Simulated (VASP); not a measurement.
# Mo (I4/mmm) in VASP: notebook

Runs on Mo. Level: PBEsol. Tasks: single point.

All numbers are computed with VASP 6.6.1; they aren't measurements. Logs are shortened: lines on timing, memory, paths and dates and some standing lists are left out, and cuts for length are marked.

## (1) The cell of the first run

The structure is tetragonal, space group I4/mmm (No. 139). The conventional cell has a = 2.973 Å, b = 2.973 Å, c = 3.208 Å, α = 90.00°, β = 90.00°, γ = 90.00°. Mo (site symmetry 4/mmm) has 14 Mo at 2.64 to 3.21 Å within 3.5 Å.

## (2) Single point, PBEsol (strain -0.050 along x and y, +0.025 along z)

File INCAR:

```
PREC = Accurate
ENCUT = 520
EDIFF = 1E-6
ISMEAR = 0
SIGMA = 0.15
LREAL = False
LASPH = True
NELM = 60
ALGO = Fast
ISIF = 2
LWAVE = False
LCHARG = True
GGA = PS
LELF = True
LVHAR = True
NBANDS = 13
```

File KPOINTS:

```
regular mesh
0
Gamma
  26 26 26
```

File POSCAR:

```
Mo
1.0
   -1.4864207557      1.4864207557      1.6037697628
    1.4864207557     -1.4864207557      1.6037697628
    1.4864207557      1.4864207557     -1.6037697628
Mo
1
Direct
    0.0000000000      0.0000000000      0.0000000000
```

Potentials or basis: VASP PAW PBE potentials, release 64 (Mo_sv).

On the command line:

```bash
$ cat potpaw_PBE.64/Mo_sv/POTCAR > POTCAR
$ mpirun -np 1 vasp_std > vasp.out
```

OUTCAR:

```text
PREC = Accurate
   ENCUT = 520
   EDIFF = 1E-6
   ISMEAR = 0
   LREAL = False
   LASPH = True
   NELM = 60
   ISIF = 2
   GGA = PS

 ion  position               nearest neighbor table
   1  0.000  0.000  0.000-

  LATTYP: Found a body centered tetragonal cell.
 ALAT       =     2.9728415114
 C/A-ratio  =     1.0789473685

  Lattice vectors:

 A1 = (  -1.4864207557,   1.4864207557,   1.6037697628)
 A2 = (   1.4864207557,  -1.4864207557,   1.6037697628)
 A3 = (   1.4864207557,   1.4864207557,  -1.6037697628)

Analysis of symmetry for initial positions (statically):
=====================================================================
 Subroutine PRICEL returns:
 Original cell was already a primitive cell.

 Routine SETGRP: Setting up the symmetry group for a
 body centered tetragonal supercell.

 Subroutine GETGRP returns: Found 16 space group operations
 (whereof 16 operations were pure point group operations)
 out of a pool of 16 trial point group operations.

The static configuration has the point symmetry D_4h.

Analysis of symmetry for dynamics (positions and initial velocities):
=====================================================================
 Subroutine PRICEL returns:
 Original cell was already a primitive cell.

 Routine SETGRP: Setting up the symmetry group for a
 body centered tetragonal supercell.

 Subroutine GETGRP returns: Found 16 space group operations
 (whereof 16 operations were pure point group operations)
 out of a pool of 16 trial point group operations.

The dynamic configuration has the point symmetry D_4h.

 Subroutine INISYM returns: Found 16 space group operations
 (whereof 16 operations are pure point group operations),
 and found     1 'primitive' translations

----------------------------------------------------------------------------------------

                                     Primitive cell

  volume of cell :      14.1738

  direct lattice vectors                    reciprocal lattice vectors
    -1.486420756  1.486420756  1.603769763     0.000000000  0.336378511  0.311765449
     1.486420756 -1.486420756  1.603769763     0.336378511  0.000000000  0.311765449
     1.486420756  1.486420756 -1.603769763     0.336378511  0.336378511  0.000000000

  length of vectors
     2.644044398  2.644044398  2.644044398     0.458637327  0.458637327  0.475711052

  position of ions in fractional coordinates (direct lattice)
     0.000000000  0.000000000  0.000000000

  ion indices of the primitive-cell ions
   primitive index   ion index
                 1           1

----------------------------------------------------------------------------------------

 KPOINTS: regular mesh

Automatic generation of k-mesh.
 Grid dimensions read from file:
 generate k-points for:   26   26   26

 Generating k-lattice:

  Cartesian coordinates                     Fractional coordinates (reciprocal lattice)
     0.000000000  0.012937635  0.011990979     0.038461538 -0.000000000  0.000000000
     0.012937635  0.000000000  0.011990979    -0.000000000  0.038461538  0.000000000
     0.012937635  0.012937635  0.000000000     0.000000000  0.000000000  0.038461538

  Length of vectors
     0.017639897  0.017639897  0.018296579

  Shift w.r.t. Gamma in fractional coordinates (k-lattice)
     0.000000000  0.000000000  0.000000000

 Subroutine IBZKPT returns following result:
 ===========================================

 Found   1330 irreducible k-points:

 Following reciprocal coordinates:
            Coordinates               Weight
  0.000000  0.000000  0.000000      1.000000
  0.038462  0.000000  0.000000      8.000000
  0.076923  0.000000  0.000000      8.000000
  0.115385  0.000000  0.000000      8.000000
  0.153846 -0.000000  0.000000      8.000000
  0.192308  0.000000  0.000000      8.000000
[... 16 lines left out ...]
  0.346154  0.038462  0.000000     16.000000
  0.384615  0.038462 -0.000000     16.000000
 [... further k-points ...]
   k-points           NKPTS =   1330   k-points in BZ     NKDIM =   1330   number of bands    NBANDS=     13
   number of dos      NEDOS =    301   number of ions     NIONS =      1
   total plane-waves  NPLWV =   8000
   dimension x,y,z NGX =    20 NGY =   20 NGZ =   20
   dimension x,y,z NGXF=    40 NGYF=   40 NGZF=   40
   ions per type =               1
   NGX,Y,Z   is equivalent  to a cutoff of  12.58, 12.58, 12.58 a.u.
   NGXF,Y,Z  is equivalent  to a cutoff of  25.15, 25.15, 25.15 a.u.
 SYSTEM =  unknown system
   PREC   = accura    normal or accurate (medium, high low for compatibility)
   ISTART =      0    job   : 0-new  1-cont  2-samecut
   ICHARG =      2    charge: 1-file 2-atom 10-const
   ISPIN  =      1    spin polarized calculation?
   LNONCOLLINEAR =      F non collinear calculations
   LSORBIT =      F    spin-orbit coupling
   LASPH  =      T    aspherical Exc in radial PAW
   ENCUT  =  520.0 eV  38.22 Ry    6.18 a.u.   4.92  4.92  4.92*2*pi/ulx,y,z
   NELM   =     60;   NELMIN=  2; NELMDL= -5     # of ELM steps
   EDIFF  = 0.1E-05   stopping-criterion for ELM
   LREAL  =      F    real-space projection
   EDIFFG = 0.1E-04   stopping-criterion for IOM
   NSW    =      0    number of steps for IOM
   IBRION =     -1    ionic relax: 0-MD 1-quasi-New 2-CG
   NFREE  =      0    steps in history (QN), initial steepest desc. (CG)
   ISIF   =      2    stress and relaxation
   ISYM   =      2    0-nonsym 1-usesym 2-fastsym
   POTIM  = 0.5000    time-step for ionic-motion
   TEBEG  =    0.0;   TEEND  =   0.0 temperature during run
   PSTRESS=    0.0 pullay stress
   NELECT =      14.0000    total number of electrons
   NUPDOWN=      -1.0000    fix difference up-down
   EMIN   =  10.00;   EMAX   =-10.00  energy-range for DOS
   EFERMI =   0.00;   METHOD = LEGACY
   ISMEAR =     0;   SIGMA  =   0.15  broadening in eV -4-tet -1-fermi 0-gaus
   EFERMI_NEDOS =   21; number of points for ismear=-14 and -15
   IALGO  =     68    algorithm
   IMIX   =      4    mixing-type and parameters
     AMIX     =   0.40;   BMIX     =  1.00
     AMIX_MAG =   1.60;   BMIX_MAG =  1.00
  volume/ion in A,a.u.               =      14.17        95.65
  Fermi-wavevector in a.u.,A,eV,Ry     =   1.630381  3.080973 36.166202  2.658141
  Thomas-Fermi vector in A             =   2.722691
   LORBIT       =      0    0 simple, 1 ext, 2 COOP (PROOUT), +10 PAW based schemes
   GGA     = PS    functional components
   LHFCALC =     F    Hartree Fock is set to
   AEXX    =    0.0000 exact exchange contribution
   IVDW    =     0    specifies the selected vdW correction
   LEPSILON=     F    determine dielectric tensor
   LRPA    =     F    only Hartree local field effects (RPA)
 non-spin polarized calculation
 RMM-DIIS sequential band-by-band and
 Gauss-broadening in eV      SIGMA  =   0.15
  energy-cutoff  :      520.00
  volume of cell :       14.17
 maximum number of plane-waves:       395
   NGX =  9   NGY =  9   NGZ =  9

 number of electron      13.9999998 magnetization

 Free energy of the ion-electron system (eV)
  ---------------------------------------------------
  ext. energy  EPLUGINS =         0.00000000
  ---------------------------------------------------
  free energy    TOTEN  =       -11.62800150 eV

  energy without entropy =      -11.62077758  energy(sigma->0) =      -11.62438954

 E-fermi :  14.1099     XC(G=0): -14.0882

 val. band max:       14.1098860460   @ k =   0.3846   0.3846   0.0769
 cond. band min:      14.1186682638   @ k =  -0.1923  -0.4231   0.1923
 fundamental gap:      0.0087822178
 Fermi energy:        14.1098865997

 k-point     1 :       0.0000    0.0000    0.0000
  band No.  band energies     occupation
      1     -47.1162      2.00000
      2     -20.1442      2.00000
      3     -20.1329      2.00000
      4     -20.1329      2.00000
      5       6.5285      2.00000
      6      12.2855      2.00000
      7      12.2855      2.00000
      8      13.2197      2.00000
      9      15.2458      0.00000
     10      16.4728      0.00000
     11      28.1114      0.00000
     12      29.6231      0.00000
     13      29.6231      0.00000

 k-point     2 :       0.0385    0.0000    0.0000
  band No.  band energies     occupation
      1     -47.1108      2.00000
      2     -20.1697      2.00000
      3     -20.1412      2.00000
      4     -20.1380      2.00000
      5       6.6013      2.00000
      6      12.2825      2.00000
      7      12.3045      2.00000
      8      13.2274      2.00000
      9      15.2034      0.00000
     10      16.4431      0.00000
     11      28.2411      0.00000
     12      29.7120      0.00000
     13      29.7444      0.00000

 k-point     3 :       0.0769    0.0000    0.0000
  band No.  band energies     occupation
      1     -47.0948      2.00000
      2     -20.2580      2.00000
      3     -20.1657      2.00000
      4     -20.1390      2.00000
      5       6.8136      2.00000
      6      12.2689      2.00000
      7      12.3256      2.00000
      8      13.2898      2.00000
      9      15.0905      0.00000
     10      16.3694      0.00000
     11      28.5867      0.00000
     12      29.9686      0.00000
     13      30.1030      0.00000

 k-point     4 :       0.1154    0.0000    0.0000
  band No.  band energies     occupation
      1     -47.0690      2.00000
      2     -20.3989      2.00000
      3     -20.2046      2.00000
      4     -20.1395      2.00000
      5       7.1466      2.00000
      6      12.2340      2.00000
      7      12.2715      2.00000
      8      13.4929      2.00000
      9      14.9509      0.00000
     10      16.2835      0.00000
     11      29.0234      0.00000
     12      30.3593      0.00000
     13      30.6848      0.00000

 k-point     5 :       0.1538   -0.0000    0.0000
  band No.  band energies     occupation
      1     -47.0350      2.00000
      2     -20.5818      2.00000
      3     -20.2555      2.00000
      4     -20.1401      2.00000
      5       7.5643      2.00000
      6      12.1181      2.00000
      7      12.1772      2.00000
      8      13.8718      1.97519
      9      14.8455      0.00000
     10      16.2116      0.00000
     11      29.3624      0.00000
     12      30.8144      0.00000
     13      31.4694      0.00000

 k-point     6 :       0.1923    0.0000    0.0000
  band No.  band energies     occupation
      1     -46.9944      2.00000
      2     -20.7944      2.00000
      3     -20.3152      2.00000
      4     -20.1408      2.00000
      5       8.0063      2.00000
      6      11.9005      2.00000
      7      12.1354      2.00000
      8      14.4009      0.00608
      9      14.8191      0.00000
     10      16.1701      0.00000
     11      29.4140      0.00000
     12      31.2107      0.00000
     13      32.4334      0.00000

 k-point     7 :       0.2308    0.0000   -0.0000
  band No.  band energies     occupation
      1     -46.9496      2.00000
      2     -21.0230      2.00000
      3     -20.3800      2.00000
      4     -20.1416      2.00000
      5       8.3829      2.00000
      6      11.6551      2.00000
      7      12.1985      2.00000
      8      14.8771      0.00000
      9      15.0484      0.00000
     10      16.1705      0.00000
     11      29.1231      0.00000
     12      31.3536      0.00000
     13      33.5525      0.00000
[... 193 lines left out ...]
 k-point    20 :       0.2308    0.0385    0.0000
  band No.  band energies     occupation
      1     -46.9250      2.00000
      2     -21.1378      2.00000
      3     -20.4176      2.00000
      4     -20.1471      2.00000
      5       8.5640      2.00000
      6      11.5333      2.00000
      7      12.2148      2.00000
      8      14.8980      0.00000
      9      15.5211      0.00000
     10      16.1931      0.00000
     11      28.8986      0.00000
     12      31.2920      0.00000
     13      33.8686      0.00000

 k-point    21 :       0.2692    0.0385    0.0000
  band No.  band energies     occupation
      1     -46.8789      2.00000
      2     -21.3610      2.00000
      3     -20.4844      2.00000
      4     -20.1484      2.00000
      5       8.6984      2.00000
      6      11.2993      2.00000
      7      12.5719      2.00000
      8      15.0734      0.00000
      9      16.1297      0.00000
     10      16.4022      0.00000
     11      28.2897      0.00000
     12      30.8818      0.00000
     13      35.0742      0.00000

 k-point    22 :       0.3077    0.0385    0.0000
  band No.  band energies     occupation
      1     -46.8350      2.00000
      2     -21.5681      2.00000
      3     -20.5466      2.00000
      4     -20.1499      2.00000
      5       8.6691      2.00000
      6      11.0834      2.00000
      7      13.1489      2.00000
      8      15.2325      0.00000
      9      16.3024      0.00000
     10      17.1610      0.00000
     11      27.6786      0.00000
     12      30.1353      0.00000
     13      36.3569      0.00000

 k-point    23 :       0.3462    0.0385    0.0000
  band No.  band energies     occupation
      1     -46.7959      2.00000
      2     -21.7481      2.00000
      3     -20.6008      2.00000
      4     -20.1516      2.00000
      5       8.5541      2.00000
      6      10.8981      2.00000
      7      13.8435      1.98799
      8      15.3307      0.00000
      9      16.5040      0.00000
     10      17.9626      0.00000
     11      27.1445      0.00000
     12      29.2395      0.00000
     13      35.6355      0.00000

 k-point    24 :       0.3846    0.0385   -0.0000
  band No.  band energies     occupation
      1     -46.7642      2.00000
      2     -21.8918      2.00000
      3     -20.6440      2.00000
      4     -20.1533      2.00000
      5       8.4225      2.00000
      6      10.7519      2.00000
      7      14.5441      0.00004
      8      15.3598      0.00000
      9      16.7435      0.00000
     10      18.6936      0.00000
     11      26.7353      0.00000
     12      28.3556      0.00000
     13      34.4338      0.00000

 [... further k-points ...]
[... 5 lines left out ...]
  --------------------------------------------------------------------------------------
  -------------------------------------------------------------------------------------
  Total        3.1909970      3.1909970      0.8651772      0.0000000      0.0000000      0.0000000
  in kB      360.7043988    360.7043988     97.7980277      0.0000000      0.0000000      0.0000000
  external PRESSURE =     273.0689418 kB  Pullay stress =       0.0000000 kB

 VOLUME and BASIS-vectors are now :
 -----------------------------------------------------------------------------
  energy-cutoff  :      520.00
  volume of cell :       14.17
      direct lattice vectors                 reciprocal lattice vectors
    -1.486420756  1.486420756  1.603769763     0.000000000  0.336378511  0.311765449
     1.486420756 -1.486420756  1.603769763     0.336378511  0.000000000  0.311765449
     1.486420756  1.486420756 -1.603769763     0.336378511  0.336378511  0.000000000

 POSITION                                       TOTAL-FORCE (eV/Angst)
 -----------------------------------------------------------------------------------
      0.00000      0.00000      0.00000        -0.000000      0.000000     -0.000000
 -----------------------------------------------------------------------------------
    total drift:                                0.000000     -0.000000      0.000000

  FREE ENERGIE OF THE ION-ELECTRON SYSTEM (eV)
  ---------------------------------------------------
  free  energy   TOTEN  =       -11.6280015002 eV

  energy  without entropy=      -11.6207775813  energy(sigma->0) =      -11.62438954
```

It took 5.2 min on 1 thread of Intel Xeon 8259CL, shared host; peak memory 0.33 GiB.

Results:

| Quantity | Value |
| --- | --- |
| Free energy | -11.6280 eV |
| Pressure | 27.3 GPa |
| Band gap on the k mesh | zero (bands 7 and 8 overlap by 5.64 eV) |

Levels at points of the mesh, in eV from the Fermi level:
```
           k point  band 4  band 5  band 6  band 7  band 8  band 9  band 10  band 11
(0.00, 0.00, 0.00)  -34.24   -7.58   -1.82   -1.82   -0.89    1.14     2.36    14.00
(0.50, 0.00, 0.00)  -34.26   -5.91   -3.53    1.14    1.84    2.81     5.37    12.18
(0.50, 0.50, 0.00)  -34.36   -6.08   -4.54    2.51    2.74    3.09     5.63    12.08
(0.50, 0.50, 0.50)  -35.43   -6.38   -6.15    4.41    4.72    4.72     8.53    10.49
```

Caveat: the cell differs from its parent crystal (strain -0.050 along x and y, +0.025 along z); the stress differs along the axes, from 10 to 36 GPa; the PAW data sets were made with another functional, which shifts forces and pressure a little.

## (3) Single point, PBEsol (strain -0.050 along x and y, +0.050 along z)

File INCAR:

```
PREC     = Accurate       # precision mode
ENCUT    = 520            # plane-wave cutoff, eV
EDIFF    = 1E-6           # SCF threshold, eV
ISMEAR   = 0              # smearing method
SIGMA    = 0.15           # smearing width, eV
LREAL    = False          # projectors in reciprocal space
LASPH    = True           # aspherical terms in the spheres
NELM     = 60             # most SCF steps
ALGO     = Fast           # electronic algorithm
ISIF     = 2              # what is computed and relaxed
LWAVE    = False          # write WAVECAR
LCHARG   = False          # write CHGCAR
GGA      = PS             # functional
NBANDS   = 13             # bands
```

File KPOINTS:

```
Automatic mesh
0
Gamma
  26 26 26
```

File POSCAR:

```
Mo
1.0
   -1.4864207557      1.4864207557      1.6428860985
    1.4864207557     -1.4864207557      1.6428860985
    1.4864207557      1.4864207557     -1.6428860985
Mo
1
Direct
    0.0000000000      0.0000000000      0.0000000000
```

Potentials or basis: VASP PAW PBE potentials, release 64 (Mo_sv).

On the command line:

```bash
$ cat potpaw_PBE.64/Mo_sv/POTCAR > POTCAR
$ mpirun -np 1 vasp_std > vasp.out
```

Wall time 5.1 min (1 thread of Intel Xeon 8259CL, shared host); peak memory 0.33 GiB.

It converged, with:

* Free energy: -11.6366 eV
* Pressure: 18.9 GPa
* Band gap on the k mesh: zero (bands 7 and 8 overlap by 5.50 eV)

Stress tensor (GPa, compression positive):
```
29.18  0.00  0.00
 0.00 29.18  0.00
 0.00  0.00 -1.59
```

Levels at points of the mesh, in eV from the Fermi level:
| k point | band 5 | band 6 | band 7 | band 8 | band 9 | band 10 |
| --- | --- | --- | --- | --- | --- | --- |
| (0.00, 0.00, 0.00) | -7.50 | -1.79 | -1.79 | -0.62 | 0.92 | 2.43 |
| (0.50, 0.00, 0.00) | -5.73 | -3.26 | 0.84 | 1.69 | 2.85 | 5.14 |
| (0.50, 0.50, 0.00) | -5.93 | -4.54 | 2.54 | 2.90 | 3.15 | 5.48 |
| (0.50, 0.50, 0.50) | -6.17 | -5.89 | 4.23 | 4.62 | 4.62 | 7.95 |

Caveat: the cell differs from its parent crystal (strain -0.050 along x and y, +0.050 along z); the stress differs along the axes, from -2 to 29 GPa; the PAW data sets were made with another functional, which shifts forces and pressure a little.
